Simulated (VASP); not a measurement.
# WS2 in VASP: single point with PBE

Aim: the single point of WS2 with PBE.

All numbers are computed with VASP 6.6.1; they aren't measurements. Logs are shortened: lines on timing, memory, paths and dates and some standing lists are left out, and cuts for length are marked.

## (1) The cell of the first run

The cell holds a slab with vacuum, 6 atoms: a = 3.188 Å, b = 3.188 Å, c = 24.171 Å, α = 90.00°, β = 90.00°, γ = 120.00°.

## (2) Single point, PBE

INCAR

```
SYSTEM = WS2
ALGO = Normal
EDIFF = 1E-6
ENCUT = 520
GGA = PE
ISIF = 2
ISMEAR = 0
LASPH = .TRUE.
LCHARG = .FALSE.
LREAL = .FALSE.
LWAVE = .FALSE.
NBANDS = 35
NELM = 60
PREC = Accurate
SIGMA = 0.02
```

KPOINTS

```
k-points
0
G
  12 12 2
  0 0 0
```

POSCAR

```
WS2
1.0
    3.1875652446      0.0000000000      0.0000000000
   -1.5937826223      2.7605124781      0.0000000000
    0.0000000000      0.0000000000     24.1707547999
W S
2 4
Direct
    0.3333333333      0.6666666667      0.6539643156
    0.6666666667      0.3333333333      0.3460356844
    0.3333333333      0.6666666667      0.2810353970
    0.6666666667      0.3333333333      0.5889607300
    0.3333333333      0.6666666667      0.4110392700
    0.6666666667      0.3333333333      0.7189646030
```

Potentials or basis: VASP PAW PBE potentials, release 64 (W_sv, S).

Command:

```sh
cat potpaw_PBE.64/W_sv/POTCAR potpaw_PBE.64/S/POTCAR > POTCAR
mpirun -np 1 vasp_std > vasp.out
```

OUTCAR:

```text
SYSTEM = WS2
   EDIFF = 1E-6
   ENCUT = 520
   GGA = PE
   ISIF = 2
   ISMEAR = 0
   LASPH = .TRUE.
   LREAL = .FALSE.
   NELM = 60
   PREC = Accurate

 ion  position               nearest neighbor table
   1  0.333  0.667  0.654-   6 2.42   6 2.42   6 2.42   4 2.42   4 2.42   4 2.42
   2  0.667  0.333  0.346-   3 2.42   3 2.42   3 2.42   5 2.42   5 2.42   5 2.42
   3  0.333  0.667  0.281-   2 2.42   2 2.42   2 2.42
   4  0.667  0.333  0.589-   1 2.42   1 2.42   1 2.42
   5  0.333  0.667  0.411-   2 2.42   2 2.42   2 2.42
   6  0.667  0.333  0.719-   1 2.42   1 2.42   1 2.42

  LATTYP: Found a hexagonal cell.
 ALAT       =     3.1875652446
 C/A-ratio  =     7.5828266859

  Lattice vectors:

 A1 = (   3.1875652446,   0.0000000000,   0.0000000000)
 A2 = (  -1.5937826223,   2.7605124781,   0.0000000000)
 A3 = (   0.0000000000,   0.0000000000,  24.1707547999)

Analysis of symmetry for initial positions (statically):
=====================================================================
 Subroutine PRICEL returns:
 Original cell was already a primitive cell.

 Routine SETGRP: Setting up the symmetry group for a
 hexagonal supercell.

 Subroutine GETGRP returns: Found 12 space group operations
 (whereof 12 operations were pure point group operations)
 out of a pool of 24 trial point group operations.

The static configuration has the point symmetry D_3d.

Analysis of symmetry for dynamics (positions and initial velocities):
=====================================================================
 Subroutine PRICEL returns:
 Original cell was already a primitive cell.

 Routine SETGRP: Setting up the symmetry group for a
 hexagonal supercell.

 Subroutine GETGRP returns: Found 12 space group operations
 (whereof 12 operations were pure point group operations)
 out of a pool of 24 trial point group operations.

The dynamic configuration has the point symmetry D_3d.

 Subroutine INISYM returns: Found 12 space group operations
 (whereof 12 operations are pure point group operations),
 and found     1 'primitive' translations

----------------------------------------------------------------------------------------

                                     Primitive cell

  volume of cell :     212.6861

  direct lattice vectors                    reciprocal lattice vectors
     3.187565245  0.000000000  0.000000000     0.313719069  0.181125789  0.000000000
    -1.593782622  2.760512478  0.000000000     0.000000000  0.362251578  0.000000000
     0.000000000  0.000000000 24.170754800     0.000000000  0.000000000  0.041372312

  length of vectors
     3.187565245  3.187565245 24.170754800     0.362251578  0.362251578  0.041372312

  position of ions in fractional coordinates (direct lattice)
     0.333333333  0.666666667  0.653964316
     0.666666667  0.333333333  0.346035684
     0.333333333  0.666666667  0.281035397
     0.666666667  0.333333333  0.588960730
     0.333333333  0.666666667  0.411039270
     0.666666667  0.333333333  0.718964603

  ion indices of the primitive-cell ions
   primitive index   ion index
                 1           1
                 2           2
                 3           3
                 4           4
                 5           5
                 6           6

----------------------------------------------------------------------------------------

 KPOINTS: k-points

Automatic generation of k-mesh.
 Grid dimensions read from file:
 generate k-points for:   12   12    2

 Generating k-lattice:

  Cartesian coordinates                     Fractional coordinates (reciprocal lattice)
     0.026143256  0.015093816  0.000000000     0.083333333  0.000000000  0.000000000
     0.000000000  0.030187631  0.000000000     0.000000000  0.083333333  0.000000000
     0.000000000  0.000000000  0.020686156     0.000000000  0.000000000  0.500000000

  Length of vectors
     0.030187631  0.030187631  0.020686156

  Shift w.r.t. Gamma in fractional coordinates (k-lattice)
     0.000000000  0.000000000  0.000000000

 Subroutine IBZKPT returns following result:
 ===========================================

 Found     38 irreducible k-points:

 Following reciprocal coordinates:
            Coordinates               Weight
  0.000000  0.000000  0.000000      1.000000
  0.083333  0.000000  0.000000      6.000000
  0.166667  0.000000  0.000000      6.000000
  0.250000  0.000000  0.000000      6.000000
  0.333333  0.000000  0.000000      6.000000
  0.416667  0.000000  0.000000      6.000000
[... 16 lines left out ...]
  0.250000  0.000000  0.500000      6.000000
  0.333333  0.000000  0.500000      6.000000
 [... further k-points ...]
   k-points           NKPTS =     38   k-points in BZ     NKDIM =     38   number of bands    NBANDS=     35
   number of dos      NEDOS =    301   number of ions     NIONS =      6
   total plane-waves  NPLWV = 103680
   dimension x,y,z NGX =    24 NGY =   24 NGZ =  180
   dimension x,y,z NGXF=    48 NGYF=   48 NGZF=  360
   ions per type =               2   4
   NGX,Y,Z   is equivalent  to a cutoff of  12.52, 12.52, 12.38 a.u.
   NGXF,Y,Z  is equivalent  to a cutoff of  25.03, 25.03, 24.76 a.u.
 SYSTEM =  WS2
   PREC   = accura    normal or accurate (medium, high low for compatibility)
   ISTART =      0    job   : 0-new  1-cont  2-samecut
   ICHARG =      2    charge: 1-file 2-atom 10-const
   ISPIN  =      1    spin polarized calculation?
   LNONCOLLINEAR =      F non collinear calculations
   LSORBIT =      F    spin-orbit coupling
   LASPH  =      T    aspherical Exc in radial PAW
   ENCUT  =  520.0 eV  38.22 Ry    6.18 a.u.   5.93  5.93 44.94*2*pi/ulx,y,z
   NELM   =     60;   NELMIN=  2; NELMDL= -5     # of ELM steps
   EDIFF  = 0.1E-05   stopping-criterion for ELM
   LREAL  =      F    real-space projection
   EDIFFG = 0.1E-04   stopping-criterion for IOM
   NSW    =      0    number of steps for IOM
   IBRION =     -1    ionic relax: 0-MD 1-quasi-New 2-CG
   NFREE  =      0    steps in history (QN), initial steepest desc. (CG)
   ISIF   =      2    stress and relaxation
   ISYM   =      2    0-nonsym 1-usesym 2-fastsym
   POTIM  = 0.5000    time-step for ionic-motion
   TEBEG  =    0.0;   TEEND  =   0.0 temperature during run
   PSTRESS=    0.0 pullay stress
   NELECT =      52.0000    total number of electrons
   NUPDOWN=      -1.0000    fix difference up-down
   EMIN   =  10.00;   EMAX   =-10.00  energy-range for DOS
   EFERMI =   0.00;   METHOD = LEGACY
   ISMEAR =     0;   SIGMA  =   0.02  broadening in eV -4-tet -1-fermi 0-gaus
   EFERMI_NEDOS =   21; number of points for ismear=-14 and -15
   IALGO  =     38    algorithm
   IMIX   =      4    mixing-type and parameters
     AMIX     =   0.40;   BMIX     =  1.00
     AMIX_MAG =   1.60;   BMIX_MAG =  1.00
  volume/ion in A,a.u.               =      35.45       239.21
  Fermi-wavevector in a.u.,A,eV,Ry     =   1.023677  1.934469 14.257743  1.047915
  Thomas-Fermi vector in A             =   2.157423
   LORBIT       =      0    0 simple, 1 ext, 2 COOP (PROOUT), +10 PAW based schemes
   GGA     = PE    functional components
   LHFCALC =     F    Hartree Fock is set to
   AEXX    =    0.0000 exact exchange contribution
   IVDW    =     0    specifies the selected vdW correction
   LEPSILON=     F    determine dielectric tensor
   LRPA    =     F    only Hartree local field effects (RPA)
 non-spin polarized calculation
 Gauss-broadening in eV      SIGMA  =   0.02
  energy-cutoff  :      520.00
  volume of cell :      212.69
 maximum number of plane-waves:      5770
 NGX is ok and might be reduce to    24

 number of electron      52.0000001 magnetization

 Free energy of the ion-electron system (eV)
  ---------------------------------------------------
  ext. energy  EPLUGINS =         0.00000000
  ---------------------------------------------------
  free energy    TOTEN  =       -47.35567663 eV

  energy without entropy =      -47.35567663  energy(sigma->0) =      -47.35567663

 E-fermi :   0.9064     XC(G=0):  -6.1109

 val. band max:        0.6562880775   @ k =   0.0000   0.0000   0.0000
 cond. band min:       2.4001259207   @ k =   0.3333   0.3333   0.0000
 fundamental gap:      1.7438378432
 Fermi energy:         0.9063767983

 k-point     1 :       0.0000    0.0000    0.0000
  band No.  band energies     occupation
      1     -73.4551      2.00000
      2     -73.4551      2.00000
      3     -37.6833      2.00000
      4     -37.6833      2.00000
      5     -37.5391      2.00000
      6     -37.5391      2.00000
[... 27 lines left out ...]
     34       3.6087      0.00000
     35       5.5517      0.00000

 k-point     2 :       0.0833    0.0000    0.0000
  band No.  band energies     occupation
      1     -73.4540      2.00000
      2     -73.4540      2.00000
      3     -37.6793      2.00000
      4     -37.6793      2.00000
      5     -37.5614      2.00000
      6     -37.5614      2.00000
[... 27 lines left out ...]
     34       3.6700      0.00000
     35       5.8479      0.00000

 k-point     3 :       0.1667    0.0000    0.0000
  band No.  band energies     occupation
      1     -73.4510      2.00000
      2     -73.4510      2.00000
      3     -37.6684      2.00000
      4     -37.6684      2.00000
      5     -37.6218      2.00000
      6     -37.6218      2.00000
[... 27 lines left out ...]
     34       4.1579      0.00000
     35       6.3130      0.00000

 k-point     4 :       0.2500    0.0000    0.0000
  band No.  band energies     occupation
      1     -73.4470      2.00000
      2     -73.4470      2.00000
      3     -37.7033      2.00000
      4     -37.7033      2.00000
      5     -37.6535      2.00000
      6     -37.6535      2.00000
[... 27 lines left out ...]
     34       4.6653      0.00000
     35       6.9054      0.00000

 k-point     5 :       0.3333    0.0000    0.0000
  band No.  band energies     occupation
      1     -73.4429      2.00000
      2     -73.4429      2.00000
      3     -37.7837      2.00000
      4     -37.7837      2.00000
      5     -37.6386      2.00000
      6     -37.6386      2.00000
[... 638 lines left out ...]
 k-point    22 :       0.1667    0.0000    0.5000
  band No.  band energies     occupation
      1     -73.4510      2.00000
      2     -73.4510      2.00000
      3     -37.6684      2.00000
      4     -37.6684      2.00000
      5     -37.6218      2.00000
      6     -37.6218      2.00000
[... 27 lines left out ...]
     34       4.1579      0.00000
     35       6.3204      0.00000

 k-point    23 :       0.2500    0.0000    0.5000
  band No.  band energies     occupation
      1     -73.4470      2.00000
      2     -73.4470      2.00000
      3     -37.7033      2.00000
      4     -37.7033      2.00000
      5     -37.6535      2.00000
      6     -37.6535      2.00000
[... 27 lines left out ...]
     34       4.6653      0.00000
     35       6.9244      0.00000

 k-point    24 :       0.3333    0.0000    0.5000
  band No.  band energies     occupation
      1     -73.4429      2.00000
      2     -73.4429      2.00000
      3     -37.7837      2.00000
      4     -37.7837      2.00000
      5     -37.6386      2.00000
      6     -37.6386      2.00000
[... 27 lines left out ...]
     34       5.0342      0.00000
     35       7.1541      0.00000

 [... further k-points ...]

------------------------ aborting loop because EDIFF is reached ----------------------------------------

  FORCE on cell =-STRESS in cart. coord.  units (eV):
  Direction    XX          YY          ZZ          XY          YZ          ZX
  --------------------------------------------------------------------------------------
  -------------------------------------------------------------------------------------
  Total       -0.0220073     -0.0220073     -0.0347782     -0.0000000      0.0000000     -0.0000000
  in kB       -0.1657824     -0.1657824     -0.2619864     -0.0000000      0.0000000     -0.0000000
  external PRESSURE =      -0.1978504 kB  Pullay stress =       0.0000000 kB

 VOLUME and BASIS-vectors are now :
 -----------------------------------------------------------------------------
  energy-cutoff  :      520.00
  volume of cell :      212.69
      direct lattice vectors                 reciprocal lattice vectors
     3.187565245  0.000000000  0.000000000     0.313719069  0.181125789  0.000000000
    -1.593782622  2.760512478  0.000000000     0.000000000  0.362251578  0.000000000
     0.000000000  0.000000000 24.170754800     0.000000000  0.000000000  0.041372312

 POSITION                                       TOTAL-FORCE (eV/Angst)
 -----------------------------------------------------------------------------------
     -0.00000      1.84034     15.80681         0.000000      0.000000      0.000245
      1.59378      0.92017      8.36394         0.000000     -0.000000     -0.000245
     -0.00000      1.84034      6.79284        -0.000000      0.000000     -0.003217
      1.59378      0.92017     14.23563         0.000000     -0.000000     -0.003048
     -0.00000      1.84034      9.93513        -0.000000      0.000000      0.003048
      1.59378      0.92017     17.37792        -0.000000      0.000000      0.003217
 -----------------------------------------------------------------------------------
    total drift:                               -0.000000      0.000000     -0.000000

  FREE ENERGIE OF THE ION-ELECTRON SYSTEM (eV)
  ---------------------------------------------------
  free  energy   TOTEN  =       -47.3556766346 eV

  energy  without entropy=      -47.3556766346  energy(sigma->0) =      -47.35567663
```

Run time: 5.1 min. Hardware: 1 thread of AMD EPYC 7R13 (Zen 3), shared host; peak memory 0.42 GiB.

What came out:

```
Free energy            : -47.3557 eV
Largest force          : 0.003 eV/Å
Band gap on the k mesh : 1.74 eV (least direct gap 1.81 eV)
```

Forces in eV/Å, atoms in the order of the input:
```
W    0.000  0.000  0.000
W    0.000  0.000  0.000
S    0.000  0.000 -0.003
S    0.000  0.000 -0.003
S    0.000  0.000  0.003
S    0.000  0.000  0.003
```

Caveat: there is no dipole correction, which matters where the two faces differ; spin-orbit coupling is left out, which moves the levels of the heavy elements.
